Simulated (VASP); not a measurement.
# Ga4AsP3 (P-43m) in VASP: a series of runs

The runs below take Ga4AsP3 through single point, relaxation of cell and atoms, with PBE.

Program: VASP 6.6.1. These are calculated values, not measurements. Logs are shortened: lines on timing, memory, paths and dates and some standing lists are left out, and cuts for length are marked.

### Step 1. The cell of the first run

The structure is cubic, space group P-43m (No. 215). The conventional cell has a = 5.408 Å, b = 5.408 Å, c = 5.408 Å, α = 90.00°, β = 90.00°, γ = 90.00°. Within 3.1 Å of Ga (site symmetry 3m) lie 3 P at 2.34 Å and 1 As at 2.34 Å. P (site symmetry -42m) has 4 Ga at 2.34 Å within 3.1 Å. Within 3.1 Å of As (site symmetry -43m) lie 4 Ga at 2.34 Å.

### Step 2. Single point, PBE

INCAR reads:

```
SYSTEM = Ga4AsP3
PREC     = Accurate       ! precision mode
ENCUT    = 520            ! plane-wave cutoff, eV
EDIFF    = 1E-6           ! SCF threshold, eV
ISMEAR   = 0              ! smearing method
SIGMA    = 0.1            ! smearing width, eV
LREAL    = .False.        ! projectors in reciprocal space
LASPH    = .True.         ! aspherical terms in the spheres
NELM     = 60             ! most SCF steps
ALGO     = Normal         ! electronic algorithm
ISIF     = 2              ! what is computed and relaxed
LWAVE    = .False.        ! write WAVECAR
LCHARG   = .True.         ! write CHGCAR
GGA      = PE             ! functional
LELF     = .True.         ! ELF
LVHAR    = .True.       
NBANDS   = 46             ! bands
```

KPOINTS reads:

```
regular mesh
0
Gamma
  4 4 4
  0 0 0
```

POSCAR reads:

```
Ga4AsP3
1.0
    5.4080245900      0.0000000000      0.0000000000
    0.0000000000      5.4080245900      0.0000000000
    0.0000000000      0.0000000000      5.4080245900
Ga P As
4 3 1
Direct
    0.7500000000      0.7500000000      0.7500000000
    0.7500000000      0.2500000000      0.2500000000
    0.2500000000      0.7500000000      0.2500000000
    0.2500000000      0.2500000000      0.7500000000
    0.5000000000      0.5000000000      0.0000000000
    0.5000000000      0.0000000000      0.5000000000
    0.0000000000      0.5000000000      0.5000000000
    0.0000000000      0.0000000000      0.0000000000
```

Potentials or basis: VASP PAW PBE potentials, release 64 (Ga_d, P, As).

Launch:

```bash
> cat potpaw_PBE.64/Ga_d/POTCAR potpaw_PBE.64/P/POTCAR potpaw_PBE.64/As/POTCAR > POTCAR
> mpirun -np 1 vasp_std > vasp.out
```

OUTCAR:

```text
SYSTEM = Ga4AsP3
   PREC = Accurate
   ENCUT = 520
   EDIFF = 1E-6
   ISMEAR = 0
   LREAL = .False.
   LASPH = .True.
   NELM = 60
   ISIF = 2
   GGA = PE

 ion  position               nearest neighbor table
   1  0.750  0.750  0.750-   5 2.34   6 2.34   7 2.34   8 2.34
   2  0.750  0.250  0.250-   5 2.34   6 2.34   7 2.34   8 2.34
   3  0.250  0.750  0.250-   5 2.34   6 2.34   7 2.34   8 2.34
   4  0.250  0.250  0.750-   5 2.34   6 2.34   7 2.34   8 2.34
   5  0.500  0.500  0.000-   1 2.34   2 2.34   3 2.34   4 2.34
   6  0.500  0.000  0.500-   1 2.34   2 2.34   3 2.34   4 2.34
   7  0.000  0.500  0.500-   1 2.34   2 2.34   3 2.34   4 2.34
   8  0.000  0.000  0.000-   1 2.34   2 2.34   3 2.34   4 2.34

  LATTYP: Found a simple cubic cell.
 ALAT       =     5.4080245900

  Lattice vectors:

 A1 = (   5.4080245900,   0.0000000000,   0.0000000000)
 A2 = (   0.0000000000,   5.4080245900,   0.0000000000)
 A3 = (   0.0000000000,   0.0000000000,   5.4080245900)

Analysis of symmetry for initial positions (statically):
=====================================================================
 Subroutine PRICEL returns:
 Original cell was already a primitive cell.

 Routine SETGRP: Setting up the symmetry group for a
 simple cubic supercell.

 Subroutine GETGRP returns: Found 24 space group operations
 (whereof 24 operations were pure point group operations)
 out of a pool of 48 trial point group operations.

The static configuration has the point symmetry T_d .

Analysis of symmetry for dynamics (positions and initial velocities):
=====================================================================
 Subroutine PRICEL returns:
 Original cell was already a primitive cell.

 Routine SETGRP: Setting up the symmetry group for a
 simple cubic supercell.

 Subroutine GETGRP returns: Found 24 space group operations
 (whereof 24 operations were pure point group operations)
 out of a pool of 48 trial point group operations.

The dynamic configuration has the point symmetry T_d .

 Subroutine INISYM returns: Found 24 space group operations
 (whereof 24 operations are pure point group operations),
 and found     1 'primitive' translations

----------------------------------------------------------------------------------------

                                     Primitive cell

  volume of cell :     158.1670

  direct lattice vectors                    reciprocal lattice vectors
     5.408024590  0.000000000  0.000000000     0.184910402  0.000000000  0.000000000
[... 89 lines left out ...]
   ISIF   =      2    stress and relaxation
   ISYM   =      2    0-nonsym 1-usesym 2-fastsym
   POTIM  = 0.5000    time-step for ionic-motion
   TEBEG  =    0.0;   TEEND  =   0.0 temperature during run
   PSTRESS=    0.0 pullay stress
   NELECT =      72.0000    total number of electrons
   NUPDOWN=      -1.0000    fix difference up-down
   EMIN   =  10.00;   EMAX   =-10.00  energy-range for DOS
   EFERMI =   0.00;   METHOD = LEGACY
   ISMEAR =     0;   SIGMA  =   0.10  broadening in eV -4-tet -1-fermi 0-gaus
   EFERMI_NEDOS =   21; number of points for ismear=-14 and -15
   IALGO  =     38    algorithm
   IMIX   =      4    mixing-type and parameters
     AMIX     =   0.40;   BMIX     =  1.00
     AMIX_MAG =   1.60;   BMIX_MAG =  1.00
  volume/ion in A,a.u.               =      19.77       133.42
  Fermi-wavevector in a.u.,A,eV,Ry     =   1.259352  2.379829 21.578384  1.585967
  Thomas-Fermi vector in A             =   2.392916
   LORBIT       =      0    0 simple, 1 ext, 2 COOP (PROOUT), +10 PAW based schemes
   GGA     = PE    functional components
   LHFCALC =     F    Hartree Fock is set to
   AEXX    =    0.0000 exact exchange contribution
   IVDW    =     0    specifies the selected vdW correction
   LEPSILON=     F    determine dielectric tensor
   LRPA    =     F    only Hartree local field effects (RPA)
 non-spin polarized calculation
 Gauss-broadening in eV      SIGMA  =   0.10
  energy-cutoff  :      520.00
  volume of cell :      158.17
 maximum number of plane-waves:      4337
   NGX = 21   NGY = 21   NGZ = 21

 number of electron      72.0000089 magnetization

 Free energy of the ion-electron system (eV)
  ---------------------------------------------------
  ext. energy  EPLUGINS =         0.00000000
  ---------------------------------------------------
  free energy    TOTEN  =       -35.20610183 eV

  energy without entropy =      -35.20610183  energy(sigma->0) =      -35.20610183

 E-fermi :   5.4612     XC(G=0): -10.0057

 val. band max:        4.9894792427   @ k =   0.0000   0.0000   0.0000
 cond. band min:       6.4886476409   @ k =   0.0000   0.0000   0.0000
 fundamental gap:      1.4991683982
 Fermi energy:         5.4612395005

 k-point     1 :       0.0000    0.0000    0.0000
  band No.  band energies     occupation
      1      -9.9172      2.00000
      2      -9.8495      2.00000
      3      -9.8495      2.00000
      4      -9.7333      2.00000
      5      -9.7333      2.00000
      6      -9.7333      2.00000
[... 479 lines left out ...]
     45       9.7322      0.00000
     46       9.7606      0.00000

------------------------ aborting loop because EDIFF is reached ----------------------------------------

  FORCE on cell =-STRESS in cart. coord.  units (eV):
  Direction    XX          YY          ZZ          XY          YZ          ZX
  --------------------------------------------------------------------------------------
  -------------------------------------------------------------------------------------
  Total        7.6102054      7.6102054      7.6102054     -0.0000000     -0.0000000      0.0000000
  in kB       77.0887473     77.0887473     77.0887473     -0.0000000     -0.0000000      0.0000000
  external PRESSURE =      77.0887473 kB  Pullay stress =       0.0000000 kB

 VOLUME and BASIS-vectors are now :
 -----------------------------------------------------------------------------
  energy-cutoff  :      520.00
  volume of cell :      158.17
      direct lattice vectors                 reciprocal lattice vectors
     5.408024590  0.000000000  0.000000000     0.184910402  0.000000000  0.000000000
     0.000000000  5.408024590  0.000000000     0.000000000  0.184910402  0.000000000
     0.000000000  0.000000000  5.408024590     0.000000000  0.000000000  0.184910402

 POSITION                                       TOTAL-FORCE (eV/Angst)
 -----------------------------------------------------------------------------------
      4.05602      4.05602      4.05602        -0.467975     -0.467975     -0.467975
      4.05602      1.35201      1.35201        -0.467975      0.467975      0.467975
      1.35201      4.05602      1.35201         0.467975     -0.467975      0.467975
      1.35201      1.35201      4.05602         0.467975      0.467975     -0.467975
      2.70401      2.70401      0.00000         0.000000      0.000000      0.000000
      2.70401      0.00000      2.70401         0.000000     -0.000000     -0.000000
      0.00000      2.70401      2.70401         0.000000     -0.000000      0.000000
      0.00000      0.00000      0.00000        -0.000000     -0.000000      0.000000
 -----------------------------------------------------------------------------------
    total drift:                               -0.000000      0.000000      0.000000

  FREE ENERGIE OF THE ION-ELECTRON SYSTEM (eV)
  ---------------------------------------------------
  free  energy   TOTEN  =       -35.2061018266 eV

  energy  without entropy=      -35.2061018266  energy(sigma->0) =      -35.20610183
```

It took 33 s on 1 thread of Intel Xeon 6975P-C (Granite Rapids), shared host; peak memory 0.27 GiB.

Results:

| Quantity | Value |
| --- | --- |
| Free energy | -35.2061 eV |
| Pressure | 7.7 GPa |
| Band gap on the k mesh | 1.50 eV |

Levels at points of the mesh, in eV from the valence-band top:
```
           k point  band 34  band 35  band 36  band 37  band 38  band 39
(0.00, 0.00, 0.00)     0.00     0.00     0.00     1.50     1.50     1.50
(0.50, 0.00, 0.00)    -1.84    -1.78    -1.78     2.05     2.12     3.69
(0.50, 0.50, 0.00)    -1.33    -1.25    -1.25     3.10     3.10     3.13
(0.50, 0.50, 0.50)    -1.11    -1.11    -1.11     1.63     1.67     1.67
```

Caveat: the cell stands under pressure.

### Step 3. Single point, PBE

This run uses another cell than the first one, of 21.49 Å³/atom.

INCAR reads:

```
SYSTEM = Ga4AsP3
PREC = Accurate
ENCUT = 520
EDIFF = 1E-6
ISMEAR = 0
SIGMA = 0.1
LREAL = .False.
LASPH = .True.
NELM = 60
ALGO = Normal
ISIF = 2
LWAVE = .False.
LCHARG = .True.
GGA = PE
LELF = .True.
LVHAR = .True.
NBANDS = 46
```

KPOINTS is that of step 2.

POSCAR reads:

```
Ga4AsP3
1.0
    5.5601658963      0.0000000000      0.0000000000
    0.0000000000      5.5601658963      0.0000000000
    0.0000000000      0.0000000000      5.5601658963
Ga P As
4 3 1
Direct
    0.7458630836      0.7458630836      0.7458630836
    0.7458630836      0.2541369164      0.2541369164
    0.2541369164      0.7458630836      0.2541369164
    0.2541369164      0.2541369164      0.7458630836
    0.5000000000      0.5000000000      0.0000000000
    0.5000000000      0.0000000000      0.5000000000
    0.0000000000      0.5000000000      0.5000000000
    0.0000000000      0.0000000000      0.0000000000
```

Potentials or basis: VASP PAW PBE potentials, release 64 (Ga_d, P, As).

Launch:

```bash
> cat potpaw_PBE.64/Ga_d/POTCAR potpaw_PBE.64/P/POTCAR potpaw_PBE.64/As/POTCAR > POTCAR
> mpirun -np 1 vasp_std > vasp.out
```

Run time: 40 s. Hardware: 1 thread of Intel Xeon 6975P-C (Granite Rapids), shared host; peak memory 0.28 GiB.

Results (log left out):

| Quantity | Value |
| --- | --- |
| Free energy | -35.5863 eV |
| Pressure | 0.2 GPa |
| Largest force | 0.055 eV/Å |
| Band gap on the k mesh | 1.18 eV |

Forces in eV/Å, atoms in the order of the input:
```
Ga  -0.032 -0.032 -0.032
Ga  -0.032  0.032  0.032
Ga   0.032 -0.032  0.032
Ga   0.032  0.032 -0.032
P    0.000  0.000  0.000
P    0.000  0.000  0.000
P    0.000  0.000  0.000
As   0.000  0.000  0.000
```

Levels at points of the mesh, in eV from the valence-band top:
```csv
k point,band 34,band 35,band 36,band 37,band 38,band 39
"(0.00, 0.00, 0.00)",0.00,0.00,0.00,1.18,1.45,1.78
"(0.50, 0.00, 0.00)",-1.75,-1.49,-1.49,2.04,2.24,3.43
"(0.50, 0.50, 0.00)",-1.24,-1.03,-1.03,2.86,2.86,3.01
"(0.50, 0.50, 0.50)",-0.87,-0.87,-0.87,1.37,1.39,1.39
```

A k mesh can miss the band edges.

### Step 4. Single point, PBE

This run uses another cell than the first one, of 21.53 Å³/atom.

INCAR reads:

```
SYSTEM = Ga4AsP3
PREC = Accurate
ENCUT = 520
EDIFF = 1E-6
ISMEAR = 0
SIGMA = 0.02
LREAL = .FALSE.
LASPH = .TRUE.
NELM = 60
ALGO = Normal
ISIF = 2
LWAVE = .FALSE.
LCHARG = .FALSE.
GGA = PE
NBANDS = 46
```

KPOINTS reads:

```
regular mesh
0
G
  6 6 6
  0 0 0
```

POSCAR reads:

```
Ga4AsP3
1.0
    5.5637782801      0.0000000000      0.0000000000
    0.0000000000      5.5637782801      0.0000000000
    0.0000000000      0.0000000000      5.5637782801
Ga P As
4 3 1
Direct
    0.7454974657      0.7454974657      0.7454974657
    0.7454974657      0.2545025343      0.2545025343
    0.2545025343      0.7454974657      0.2545025343
    0.2545025343      0.2545025343      0.7454974657
    0.5000000000      0.5000000000      0.0000000000
    0.5000000000      0.0000000000      0.5000000000
    0.0000000000      0.5000000000      0.5000000000
    0.0000000000      0.0000000000      0.0000000000
```

Launch:

```bash
> cat potpaw_PBE.64/Ga_d/POTCAR potpaw_PBE.64/P/POTCAR potpaw_PBE.64/As/POTCAR > POTCAR
> mpirun -np 1 vasp_std > vasp.out
```

Run time: 72 s. Hardware: 1 thread of Intel Xeon 6975P-C (Granite Rapids), shared host; peak memory 0.33 GiB.

Results (log left out):

- Free energy: -35.6012 eV
- Pressure: 0.1 GPa
- Largest force: 0.003 eV/Å
- Band gap on the k mesh: 1.16 eV

Forces on the atoms (eV/Å):
```
Ga  -0.002 -0.002 -0.002
Ga  -0.002  0.002  0.002
Ga   0.002 -0.002  0.002
Ga   0.002  0.002 -0.002
P    0.000  0.000  0.000
P    0.000  0.000  0.000
P    0.000  0.000  0.000
As   0.000  0.000  0.000
```

Levels at points of the mesh, in eV from the valence-band top:
| k point | band 33 | band 34 | band 35 | band 36 | band 37 | band 38 | band 39 | band 40 |
| --- | --- | --- | --- | --- | --- | --- | --- | --- |
| (0.00, 0.00, 0.00) | -2.53 | 0.00 | 0.00 | 0.00 | 1.16 | 1.44 | 1.78 | 1.78 |
| (0.50, 0.00, 0.00) | -1.75 | -1.75 | -1.48 | -1.48 | 2.03 | 2.24 | 3.41 | 3.55 |
| (0.50, 0.50, 0.00) | -1.38 | -1.24 | -1.02 | -1.02 | 2.85 | 2.85 | 3.01 | 3.19 |
| (0.50, 0.50, 0.50) | -1.18 | -0.85 | -0.85 | -0.85 | 1.36 | 1.38 | 1.38 | 1.38 |

### Step 5. Relaxation of cell and atoms, PBE

INCAR reads:

```
PREC = Accurate
ENCUT = 600
EDIFF = 1E-7
ISMEAR = 0
SIGMA = 0.1
LREAL = F
LASPH = T
NELM = 60
ALGO = Normal
ISIF = 3
LWAVE = F
LCHARG = F
GGA = PE
IBRION = 2
NSW = 90
EDIFFG = -0.04
```

KPOINTS reads:

```
regular mesh
0
Gamma
  4 4 4
```

POSCAR reads:

```
Ga4AsP3
1.0
    5.4080245900      0.0000000000      0.0000000000
    0.0000000000      5.4080245900      0.0000000000
    0.0000000000      0.0000000000      5.4080245900
Ga P As
4 3 1
Direct
    0.7500000000      0.7500000000      0.7500000000
    0.7500000000      0.2500000000      0.2500000000
    0.2500000000      0.7500000000      0.2500000000
    0.2500000000      0.2500000000      0.7500000000
    0.5000000000      0.5000000000      0.0000000000
    0.5000000000      0.0000000000      0.5000000000
    0.0000000000      0.5000000000      0.5000000000
    0.0000000000      0.0000000000      0.0000000000
```

Launch:

```bash
> cat potpaw_PBE.64/Ga_d/POTCAR potpaw_PBE.64/P/POTCAR potpaw_PBE.64/As/POTCAR > POTCAR
> mpirun -np 1 vasp_std > vasp.out
```

Wall time 4 min (1 thread of Intel Xeon 6975P-C (Granite Rapids), shared host); peak memory 0.38 GiB.

The run converged. Its results:

* Free energy: -35.5843 eV
* Relaxed volume: 21.49 Å³/atom
* Relaxed cell: a = 5.561 Å, b = 5.561 Å, c = 5.561 Å, α = 90.00°, β = 90.00°, γ = 90.00°
* Space group after relaxing (to 0.1 Å): P-43m (No. 215)
* Energy gained by relaxing: 47.3 meV/atom
* Ionic steps: 6
* Pressure after relaxing: 0.2 GPa
* Band gap on the k mesh: 1.17 eV

Step by step:
```csv
step,energy change (eV),largest force (eV/Å),pressure (GPa),volume (Å³)
1,0.0000,0.8107,7.69,158.17
2,-0.2908,0.0269,-3.14,180.89
3,-0.3704,0.2405,-0.27,173.06
4,-0.3703,0.2496,-0.16,172.76
5,-0.3778,0.0836,0.06,172.20
6,-0.3785,0.0086,0.16,171.95
```

Final structure:
```yaml
crystal:
  lattice:
    - [5.56079, 0.00000, 0.00000]
    - [0.00000, 5.56079, 0.00000]
    - [0.00000, 0.00000, 5.56079]
  atoms:
    - { symbol: Ga, position: [0.74554, 0.74554, 0.74554] }
    - { symbol: Ga, position: [0.74554, 0.25446, 0.25446] }
    - { symbol: Ga, position: [0.25446, 0.74554, 0.25446] }
    - { symbol: Ga, position: [0.25446, 0.25446, 0.74554] }
    - { symbol: P, position: [0.50000, 0.50000, 0.00000] }
    - { symbol: P, position: [0.50000, 0.00000, 0.50000] }
    - { symbol: P, position: [0.00000, 0.50000, 0.50000] }
    - { symbol: As, position: [0.00000, 0.00000, 0.00000] }
```

Levels at points of the mesh, in eV from the valence-band top:
| k point | band 32 | band 33 | band 34 | band 35 | band 36 | band 37 | band 38 | band 39 | band 40 | band 41 |
| --- | --- | --- | --- | --- | --- | --- | --- | --- | --- | --- |
| (0.00, 0.00, 0.00) | -2.54 | -2.54 | 0.00 | 0.00 | 0.00 | 1.17 | 1.44 | 1.78 | 1.78 | 1.78 |
| (0.50, 0.00, 0.00) | -3.19 | -1.76 | -1.76 | -1.48 | -1.48 | 2.03 | 2.24 | 3.42 | 3.55 | 4.62 |
| (0.50, 0.50, 0.00) | -3.15 | -1.38 | -1.24 | -1.02 | -1.02 | 2.85 | 2.85 | 3.01 | 3.19 | 5.43 |
| (0.50, 0.50, 0.50) | -1.19 | -1.19 | -0.86 | -0.86 | -0.86 | 1.37 | 1.39 | 1.39 | 1.39 | 4.54 |

### Step 6. Relaxation of cell and atoms, PBE

This run uses another cell than the first one, of 21.49 Å³/atom.

INCAR reads:

```
  ALGO = Normal
  EDIFF = 1E-7
  EDIFFG = -0.01
  ENCUT = 600
  GGA = PE
  IBRION = 2
  ISIF = 3
  ISMEAR = 0
  LASPH = T
  LCHARG = F
  LREAL = F
  LWAVE = F
  NELM = 100
  NSW = 100
  PREC = Accurate
  SIGMA = 0.02
```

KPOINTS reads:

```
k-points
0
Gamma
  6 6 6
```

POSCAR reads:

```
Ga4AsP3
1.0
    5.5601658963      0.0000000000      0.0000000000
    0.0000000000      5.5601658963      0.0000000000
    0.0000000000      0.0000000000      5.5601658963
Ga P As
4 3 1
Direct
    0.7458630836      0.7458630836      0.7458630836
    0.7458630836      0.2541369164      0.2541369164
    0.2541369164      0.7458630836      0.2541369164
    0.2541369164      0.2541369164      0.7458630836
    0.5000000000      0.5000000000      0.0000000000
    0.5000000000      0.0000000000      0.5000000000
    0.0000000000      0.5000000000      0.5000000000
    0.0000000000      0.0000000000      0.0000000000
```

Potentials or basis: VASP PAW PBE potentials, release 64 (Ga_d, P, As).

Launch:

```bash
> cat potpaw_PBE.64/Ga_d/POTCAR potpaw_PBE.64/P/POTCAR potpaw_PBE.64/As/POTCAR > POTCAR
> mpirun -np 1 vasp_std > vasp.out
```

It took 12 min on 1 thread of Intel Xeon Platinum 8488C (Sapphire Rapids), shared host; peak memory 0.43 GiB.

Results (log left out):

```
Free energy                           : -35.6007 eV
Relaxed volume                        : 21.55 Å³/atom
Relaxed cell                          : a = 5.566 Å, b = 5.566 Å, c = 5.566 Å, α = 90.00°, β = 90.00°, γ = 90.00°
Space group after relaxing (to 0.1 Å) : P-43m (No. 215)
Energy gained by relaxing             : 0.1 meV/atom
Ionic steps                           : 6
Pressure after relaxing               : 0.0 GPa
Band gap on the k mesh                : 1.15 eV
```

The path:
```csv
step,energy change (eV),largest force (eV/Å),pressure (GPa),volume (Å³)
1,0.0000,0.0571,0.20,171.90
2,-0.0006,0.0141,-0.09,172.57
3,-0.0006,0.0199,0.00,172.48
4,-0.0006,0.0164,-0.09,172.53
5,-0.0006,0.0186,-0.05,172.51
6,-0.0007,0.0011,0.03,172.40
```

Final structure:
```
CELL_PARAMETERS angstrom
5.56557 0.00000 0.00000
0.00000 5.56557 0.00000
0.00000 0.00000 5.56557
ATOMIC_POSITIONS crystal
Ga 0.74549 0.74549 0.74549
Ga 0.74549 0.25451 0.25451
Ga 0.25451 0.74549 0.25451
Ga 0.25451 0.25451 0.74549
P 0.50000 0.50000 0.00000
P 0.50000 0.00000 0.50000
P 0.00000 0.50000 0.50000
As 0.00000 0.00000 0.00000
```

Levels at points of the mesh, in eV from the valence-band top:
```tsv
k point	band 34	band 35	band 36	band 37	band 38	band 39
(0.00, 0.00, 0.00)	0.00	0.00	0.00	1.15	1.44	1.78
(0.50, 0.00, 0.00)	-1.75	-1.48	-1.48	2.03	2.24	3.41
(0.50, 0.50, 0.00)	-1.24	-1.02	-1.02	2.84	2.84	3.01
(0.50, 0.50, 0.50)	-0.85	-0.85	-0.85	1.36	1.38	1.38
```

### Step 7. Summary

```tsv
task	cell	k mesh	cutoff (eV)	smearing	gap on the mesh (eV)	pressure (GPa)	relaxed volume (Å³/atom)
single point	a = 5.408 Å, 8 atoms, atomic positions A	4 × 4 × 4	520	gaussian 0.1 eV	1.50	7.7	-
single point	a = 5.560 Å, 8 atoms, atomic positions B	4 × 4 × 4	520	gaussian 0.1 eV	1.18	0.2	-
single point	a = 5.564 Å, 8 atoms, atomic positions C	6 × 6 × 6	520	gaussian 0.02 eV	1.16	0.1	-
relaxation of cell and atoms	relaxed from a = 5.408 Å, 8 atoms, atomic positions A	4 × 4 × 4	600	gaussian 0.1 eV	1.17	0.2	21.49
relaxation of cell and atoms	relaxed from a = 5.560 Å, 8 atoms, atomic positions B	6 × 6 × 6	600	gaussian 0.02 eV	1.15	0.0	21.55
```

Alike in all rows: level PBE; potentials or basis VASP PAW PBE potentials, release 64 (Ga_d, P, As); no spin polarisation.

Caveats: the cell stands under pressure (at least some runs).

Absolute energies hang on the potentials; compare differences alone.
